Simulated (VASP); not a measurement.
# AcCu2Ge2 (I4/mmm) in VASP: further runs

AcCu2Ge2 is run at these levels: PBE; tasks: relaxation of shape and atoms at fixed volume.

All numbers are computed with VASP 6.6.1; they aren't measurements. Logs are shortened: lines on timing, memory, paths and dates and some standing lists are left out, and cuts for length are marked.

### 1 The cell of the first run

The structure is tetragonal, space group I4/mmm (No. 139). Conventional cell: a = 4.353 Å, b = 4.353 Å, c = 10.294 Å, α = 90.00°, β = 90.00°, γ = 90.00°. Within 4.4 Å of Ac (site symmetry 4/mmm) lie 10 Ge at 3.35 to 3.82 Å and 8 Cu at 3.37 Å and 4 Ac at 4.35 Å. Cu (site symmetry -4m2) has 4 Ge at 2.51 Å and 4 Cu at 3.08 Å and 4 Ac at 3.37 Å within 3.4 Å. Within 3.4 Å of Ge (site symmetry 4mm) lie 4 Cu at 2.51 Å and 1 Ge at 2.66 Å and 4 Ac at 3.35 Å.

### 2 Relaxation of shape and atoms at fixed volume, PBE

INCAR

```
PREC = Accurate
ENCUT = 600
EDIFF = 1E-6
ISMEAR = 0
SIGMA = 0.05
LREAL = F
LASPH = T
NELM = 60
ALGO = Normal
ISIF = 4
LWAVE = F
LCHARG = F
GGA = PE
IBRION = 2
NSW = 60
EDIFFG = -0.01
```

KPOINTS

```
regular mesh
0
Gamma
  8 8 8
```

POSCAR

```
AcCu2Ge2
1.0
   -2.1766412823      2.1766412823      5.1468403604
    2.1766412823     -2.1766412823      5.1468403604
    2.1766412823      2.1766412823     -5.1468403604
Ac Cu Ge
1 2 2
Direct
    0.0000000000      0.0000000000      0.0000000000
    0.7500000000      0.2500000000      0.5000000000
    0.2500000000      0.7500000000      0.5000000000
    0.3707458924      0.3707458924      0.0000000000
    0.6292541076      0.6292541076      0.0000000000
```

Potentials or basis: VASP PAW PBE potentials, release 64 (Ac, Cu, Ge_d).

The run is started by

```bash
$ cat potpaw_PBE.64/Ac/POTCAR potpaw_PBE.64/Cu/POTCAR potpaw_PBE.64/Ge_d/POTCAR > POTCAR
$ mpirun -np 1 vasp_std > vasp.out
```

OUTCAR:

```text
PREC = Accurate
   ENCUT = 600
   EDIFF = 1E-6
   ISMEAR = 0
   LREAL = F
   LASPH = T
   NELM = 60
   ISIF = 4
   GGA = PE
   IBRION = 2
   NSW = 60
   EDIFFG = -0.01

 ion  position               nearest neighbor table
   1  0.000  0.000  0.000-
   2  0.750  0.250  0.500-   4 2.51   5 2.51   4 2.51   5 2.51
   3  0.250  0.750  0.500-   4 2.51   5 2.51   4 2.51   5 2.51
   4  0.371  0.371  0.000-   2 2.51   3 2.51   3 2.51   2 2.51   5 2.66
   5  0.629  0.629  0.000-   3 2.51   2 2.51   2 2.51   3 2.51   4 2.66

  LATTYP: Found a body centered tetragonal cell.
 ALAT       =     4.3532825646
 C/A-ratio  =     2.3645790431

  Lattice vectors:

 A1 = (  -2.1766412823,   2.1766412823,   5.1468403604)
 A2 = (   2.1766412823,  -2.1766412823,   5.1468403604)
 A3 = (   2.1766412823,   2.1766412823,  -5.1468403604)

Analysis of symmetry for initial positions (statically):
=====================================================================
 Subroutine PRICEL returns:
 Original cell was already a primitive cell.

 Routine SETGRP: Setting up the symmetry group for a
 body centered tetragonal supercell.

 Subroutine GETGRP returns: Found 16 space group operations
 (whereof 16 operations were pure point group operations)
 out of a pool of 16 trial point group operations.

The static configuration has the point symmetry D_4h.

Analysis of symmetry for dynamics (positions and initial velocities):
=====================================================================
 Subroutine PRICEL returns:
 Original cell was already a primitive cell.

 Routine SETGRP: Setting up the symmetry group for a
 body centered tetragonal supercell.

 Subroutine GETGRP returns: Found 16 space group operations
 (whereof 16 operations were pure point group operations)
 out of a pool of 16 trial point group operations.

The dynamic configuration has the point symmetry D_4h.

 Subroutine INISYM returns: Found 16 space group operations
 (whereof 16 operations are pure point group operations),
 and found     1 'primitive' translations

----------------------------------------------------------------------------------------

                                     Primitive cell

  volume of cell :      97.5381

  direct lattice vectors                    reciprocal lattice vectors
    -2.176641282  2.176641282  5.146840360     0.000000000  0.229711714  0.097146980
     2.176641282 -2.176641282  5.146840360     0.229711714  0.000000000  0.097146980
     2.176641282  2.176641282 -5.146840360     0.229711714  0.229711714  0.000000000

  length of vectors
     5.997124331  5.997124331  5.997124331     0.249409317  0.249409317  0.324861422

  position of ions in fractional coordinates (direct lattice)
     0.000000000  0.000000000  0.000000000
     0.750000000  0.250000000  0.500000000
     0.250000000  0.750000000  0.500000000
     0.370745892  0.370745892  0.000000000
     0.629254108  0.629254108  0.000000000

  ion indices of the primitive-cell ions
   primitive index   ion index
                 1           1
                 2           2
                 3           3
                 4           4
                 5           5

----------------------------------------------------------------------------------------

 KPOINTS: regular mesh

Automatic generation of k-mesh.
 Grid dimensions read from file:
 generate k-points for:    8    8    8

 Generating k-lattice:

  Cartesian coordinates                     Fractional coordinates (reciprocal lattice)
     0.000000000  0.028713964  0.012143373     0.125000000  0.000000000  0.000000000
     0.028713964  0.000000000  0.012143373     0.000000000  0.125000000  0.000000000
     0.028713964  0.028713964  0.000000000     0.000000000  0.000000000  0.125000000

  Length of vectors
     0.031176165  0.031176165  0.040607678

  Shift w.r.t. Gamma in fractional coordinates (k-lattice)
     0.000000000  0.000000000  0.000000000

 Subroutine IBZKPT returns following result:
 ===========================================

 Found     59 irreducible k-points:

 Following reciprocal coordinates:
            Coordinates               Weight
  0.000000  0.000000  0.000000      1.000000
  0.125000  0.000000  0.000000      8.000000
  0.250000  0.000000  0.000000      8.000000
  0.375000  0.000000 -0.000000      8.000000
  0.500000  0.000000  0.000000      4.000000
  0.125000  0.125000  0.000000      8.000000
[... 16 lines left out ...]
  0.250000  0.125000  0.125000     16.000000
  0.375000  0.125000  0.125000      8.000000
 [... further k-points ...]
   k-points           NKPTS =     59   k-points in BZ     NKDIM =     59   number of bands    NBANDS=     36
   number of dos      NEDOS =    301   number of ions     NIONS =      5
   total plane-waves  NPLWV = 110592
   dimension x,y,z NGX =    48 NGY =   48 NGZ =   48
   dimension x,y,z NGXF=    96 NGYF=   96 NGZF=   96
   ions per type =               1   2   2
   NGX,Y,Z   is equivalent  to a cutoff of  13.31, 13.31, 13.31 a.u.
   NGXF,Y,Z  is equivalent  to a cutoff of  26.61, 26.61, 26.61 a.u.
 SYSTEM =  unknown system
   PREC   = accura    normal or accurate (medium, high low for compatibility)
   ISTART =      0    job   : 0-new  1-cont  2-samecut
   ICHARG =      2    charge: 1-file 2-atom 10-const
   ISPIN  =      1    spin polarized calculation?
   LNONCOLLINEAR =      F non collinear calculations
   LSORBIT =      F    spin-orbit coupling
   LASPH  =      T    aspherical Exc in radial PAW
   ENCUT  =  600.0 eV  44.10 Ry    6.64 a.u.  11.98 11.98 11.98*2*pi/ulx,y,z
   NELM   =     60;   NELMIN=  2; NELMDL= -5     # of ELM steps
   EDIFF  = 0.1E-05   stopping-criterion for ELM
   LREAL  =      F    real-space projection
   EDIFFG = -.1E-01   stopping-criterion for IOM
   NSW    =     60    number of steps for IOM
   IBRION =      2    ionic relax: 0-MD 1-quasi-New 2-CG
   NFREE  =      1    steps in history (QN), initial steepest desc. (CG)
   ISIF   =      4    stress and relaxation
   ISYM   =      2    0-nonsym 1-usesym 2-fastsym
   POTIM  = 0.5000    time-step for ionic-motion
   TEBEG  =    0.0;   TEEND  =   0.0 temperature during run
   PSTRESS=    0.0 pullay stress
   NELECT =      61.0000    total number of electrons
   NUPDOWN=      -1.0000    fix difference up-down
   EMIN   =  10.00;   EMAX   =-10.00  energy-range for DOS
   EFERMI =   0.00;   METHOD = LEGACY
   ISMEAR =     0;   SIGMA  =   0.05  broadening in eV -4-tet -1-fermi 0-gaus
   EFERMI_NEDOS =   21; number of points for ismear=-14 and -15
   IALGO  =     38    algorithm
   IMIX   =      4    mixing-type and parameters
     AMIX     =   0.40;   BMIX     =  1.00
     AMIX_MAG =   1.60;   BMIX_MAG =  1.00
  volume/ion in A,a.u.               =      19.51       131.64
  Fermi-wavevector in a.u.,A,eV,Ry     =   1.399995  2.645608 26.667247  1.959987
  Thomas-Fermi vector in A             =   2.523000
   LORBIT       =      0    0 simple, 1 ext, 2 COOP (PROOUT), +10 PAW based schemes
   GGA     = PE    functional components
   LHFCALC =     F    Hartree Fock is set to
   AEXX    =    0.0000 exact exchange contribution
   IVDW    =     0    specifies the selected vdW correction
   LEPSILON=     F    determine dielectric tensor
   LRPA    =     F    only Hartree local field effects (RPA)
 conjugate gradient relaxation of ions
 non-spin polarized calculation
 Gauss-broadening in eV      SIGMA  =   0.05
  energy-cutoff  :      600.00
  volume of cell :       97.54
 maximum number of plane-waves:      3285
   NGX = 23   NGY = 23   NGZ = 23

--------------------------------------- Ionic step        1  -------------------------------------------

 number of electron      61.0000001 magnetization

 Free energy of the ion-electron system (eV)
  ---------------------------------------------------
  ext. energy  EPLUGINS =         0.00000000
  ---------------------------------------------------
  free energy    TOTEN  =       -23.05941730 eV

  energy without entropy =      -23.05713165  energy(sigma->0) =      -23.05827448

------------------------ aborting loop because EDIFF is reached ----------------------------------------

  FORCE on cell =-STRESS in cart. coord.  units (eV):
  Direction    XX          YY          ZZ          XY          YZ          ZX
  --------------------------------------------------------------------------------------
  -------------------------------------------------------------------------------------
  Total        0.2651970      0.2651970      0.0964417      0.0000000      0.0000000     -0.0000000
  in kB        4.3561701      4.3561701      1.5841675      0.0000000      0.0000000     -0.0000000
  external PRESSURE =       3.4321692 kB  Pullay stress =       0.0000000 kB
[... 63 lines left out ...]
  energy  without entropy=      -23.0576164157  energy(sigma->0) =      -23.05879962

--------------------------------------- Ionic step        3  -------------------------------------------

 number of electron      60.9999999 magnetization

 Free energy of the ion-electron system (eV)
  ---------------------------------------------------
  ext. energy  EPLUGINS =         0.00000000
  ---------------------------------------------------
  free energy    TOTEN  =       -23.06015799 eV

  energy without entropy =      -23.05771088  energy(sigma->0) =      -23.05893444

 E-fermi :   7.1619     XC(G=0): -11.2402

 val. band max:        7.1485150245   @ k =   0.2500   0.1250  -0.0000
 cond. band min:       7.1735114936   @ k =   0.3750   0.1250   0.0000
 fundamental gap:      0.0249964691
 Fermi energy:         7.1619320483

 k-point     1 :       0.0000    0.0000    0.0000
  band No.  band energies     occupation
      1     -27.6423      2.00000
      2     -17.0979      2.00000
      3     -17.0440      2.00000
      4     -17.0440      2.00000
      5     -16.9980      2.00000
      6     -16.9980      2.00000
[... 925 lines left out ...]
     35      11.4572      0.00000
     36      11.8476      0.00000

 [... further k-points ...]
[... 5 lines left out ...]
  --------------------------------------------------------------------------------------
  -------------------------------------------------------------------------------------
  Total        0.0944861      0.0944861      0.1111735      0.0000000      0.0000000      0.0000000
  in kB        1.5520447      1.5520447      1.8261537      0.0000000      0.0000000      0.0000000
  external PRESSURE =       1.6434143 kB  Pullay stress =       0.0000000 kB
[... 20 lines left out ...]
  FREE ENERGIE OF THE ION-ELECTRON SYSTEM (eV)
  ---------------------------------------------------
  free  energy   TOTEN  =       -23.0601579909 eV

  energy  without entropy=      -23.0577108839  energy(sigma->0) =      -23.05893444

 reached required accuracy - stopping structural energy minimisation
```

It took 16 min on 1 thread of Intel Xeon Platinum 8259CL at 2.50GHz (Skylake/Cascade Lake), shared host; peak memory 0.54 GiB.

Results:

```
Free energy                  : -23.0602 eV
Energy gained by relaxing    : 0.1 meV/atom
Ionic steps                  : 3
Pressure after relaxing      : 0.2 GPa
Largest force after relaxing : 0.003 eV/Å
Band gap on the k mesh       : zero (an odd number of electrons rules out a gap without spin polarisation)
```

Forces on the atoms (eV/Å):
```
Ac   0.000  0.000  0.000
Cu   0.000  0.000  0.000
Cu   0.000  0.000  0.000
Ge   0.000  0.000  0.003
Ge   0.000  0.000 -0.003
```

Step by step:
| step | energy change (eV) | largest force (eV/Å) | pressure (GPa) | volume (Å³) |
| --- | --- | --- | --- | --- |
| 1 | 0.0000 | 0.0774 | 0.34 | 97.54 |
| 2 | -0.0006 | 0.0391 | 0.33 | 97.54 |
| 3 | -0.0007 | 0.0034 | 0.16 | 97.54 |

Final structure:
```
Ac Cu Ge
1.0
    -2.17892    2.17892    5.13608
     2.17892   -2.17892    5.13608
     2.17892    2.17892   -5.13608
Ac Cu Ge
1 2 2
Direct
  0.00000 0.00000 0.00000
  0.75000 0.25000 0.50000
  0.25000 0.75000 0.50000
  0.37145 0.37145 0.00000
  0.62855 0.62855 0.00000
```

Levels at points of the mesh, in eV from the Fermi level:
```tsv
k point	band 28	band 29	band 30	band 31	band 32	band 33	band 34	band 35
(0.00, 0.00, 0.00)	-1.87	-1.87	-0.44	0.70	0.70	1.23	3.13	3.47
(0.50, 0.00, 0.00)	-2.41	-1.06	0.28	0.69	0.77	1.88	2.46	2.85
(0.50, 0.50, 0.00)	-2.12	-2.05	-1.68	-0.99	1.78	3.34	3.63	4.86
(0.50, 0.50, 0.50)	-1.47	-0.55	0.42	1.29	1.35	1.93	1.93	3.21
```

Caveat: spin-orbit coupling is left out, which moves the levels of the heavy elements.

### 3 Relaxation of shape and atoms at fixed volume, PBE (19.59 Å³/atom)

This run uses another cell than the first one, of 19.59 Å³/atom.

INCAR

```
SYSTEM = AcCu2Ge2
PREC     = Accurate       ! precision mode
ENCUT    = 600            ! plane-wave cutoff, eV
EDIFF    = 1E-7           ! SCF threshold, eV
ISMEAR   = 0              ! smearing method
SIGMA    = 0.05           ! smearing width, eV
LREAL    = .False.        ! projectors in reciprocal space
LASPH    = .True.         ! aspherical terms in the spheres
NELM     = 60             ! most SCF steps
ALGO     = Fast           ! electronic algorithm
ISIF     = 4              ! what is computed and relaxed
LWAVE    = .False.        ! write WAVECAR
LCHARG   = .False.        ! write CHGCAR
GGA      = PE             ! functional
IBRION   = 2              ! ionic algorithm
NSW      = 60             ! ionic steps
EDIFFG   = -0.01          ! ionic threshold
```

KPOINTS

```
Automatic mesh
0
Gamma
  8 8 8
  0 0 0
```

POSCAR

```
AcCu2Ge2
1.0
   -2.1814133834      2.1814133834      5.1448437268
    2.1814133834     -2.1814133834      5.1448437268
    2.1814133834      2.1814133834     -5.1448437268
Ac Cu Ge
1 2 2
Direct
    0.0000000000      0.0000000000      0.0000000000
    0.7500000000      0.2500000000      0.5000000000
    0.2500000000      0.7500000000      0.5000000000
    0.3711609042      0.3711609042      0.0000000000
    0.6288390958      0.6288390958      0.0000000000
```

Potentials or basis: VASP PAW PBE potentials, release 64 (Ac, Cu, Ge_d).

The run is started by

```bash
$ cat potpaw_PBE.64/Ac/POTCAR potpaw_PBE.64/Cu/POTCAR potpaw_PBE.64/Ge_d/POTCAR > POTCAR
$ mpirun -np 1 vasp_std > vasp.out
```

Run time: 46 min. Hardware: 1 thread of Intel Xeon Platinum 8375C at 2.90GHz (Ice Lake), shared host; peak memory 0.55 GiB.

It converged, with:

```yaml
Free_energy: -23.0603 eV
Energy_gained_by_relaxing: 0.9 meV/atom
Ionic_steps: 4
Pressure_after_relaxing: -0.1 GPa
Largest_force_after_relaxing: 0.007 eV/Å
Band_gap_on_the_k_mesh: zero (an odd number of electrons rules out a gap without spin polarisation)
```

Forces in eV/Å, atoms in the order of the input:
```
Ac   0.000  0.000  0.000
Cu   0.000  0.000  0.000
Cu   0.000  0.000  0.000
Ge   0.000  0.000  0.007
Ge   0.000  0.000 -0.007
```

The path:
| step | energy change (eV) | largest force (eV/Å) | pressure (GPa) | volume (Å³) |
| --- | --- | --- | --- | --- |
| 1 | 0.0000 | 0.0279 | -0.08 | 97.93 |
| 2 | -0.0044 | 0.0130 | -0.12 | 97.93 |
| 3 | -0.0045 | 0.0137 | -0.11 | 97.93 |
| 4 | -0.0045 | 0.0074 | -0.10 | 97.93 |

Final structure:
```
CELL_PARAMETERS angstrom
-2.18156 2.18156 5.14415
2.18156 -2.18156 5.14415
2.18156 2.18156 -5.14415
ATOMIC_POSITIONS crystal
Ac 0.00000 0.00000 0.00000
Cu 0.75000 0.25000 0.50000
Cu 0.25000 0.75000 0.50000
Ge 0.37135 0.37135 0.00000
Ge 0.62865 0.62865 0.00000
```

Levels at points of the mesh, in eV from the Fermi level:
```csv
k point,band 29,band 30,band 31,band 32,band 33,band 34
"(0.00, 0.00, 0.00)",-1.86,-0.44,0.71,0.71,1.23,3.10
"(0.50, 0.00, 0.00)",-1.06,0.28,0.68,0.76,1.86,2.45
"(0.50, 0.50, 0.00)",-2.05,-1.67,-0.99,1.76,3.34,3.60
"(0.50, 0.50, 0.50)",-0.55,0.42,1.28,1.33,1.92,1.92
```

Caveat: spin-orbit coupling is left out, which moves the levels of the heavy elements.

The gap in the log of VASP goes by the Fermi energy; the results here count the filled bands.